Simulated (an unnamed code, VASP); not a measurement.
# One calculation of Rb, two programs

```xyz
3
Lattice="7.7852 0.0000 0.0000 -3.8926 6.7422 0.0000 0.0000 0.0000 4.6530" Properties=species:S:1:pos:R:3 pbc="T T T"
Rb    3.8926    6.7422    0.0000
Rb    0.0000    4.4948    2.3265
Rb    3.8926    2.2474    2.3265
```

Alike in both runs: task single point; functional LDA; k mesh 6 × 6 × 8; occupations fermi-dirac, width 0.1 eV; no spin polarisation.

|  | VASP | unnamed code |
| --- | --- | --- |
| version | VASP 6.6.1 | unnamed code |
| potentials or method | VASP PAW LDA potentials, release 64 (Rb_sv), cutoff 520 eV | plane waves (420 eV) with PAW, scalar-relativistic |
| valence electrons in the cell | 27 | 27 |

```csv
,VASP,unnamed code,unnamed code less VASP
pressure (GPa),-0.1,-0.1,0.00
```

LDA's correlation is that of Perdew and Zunger in VASP and of Perdew and Wang (1992) in the unnamed code.
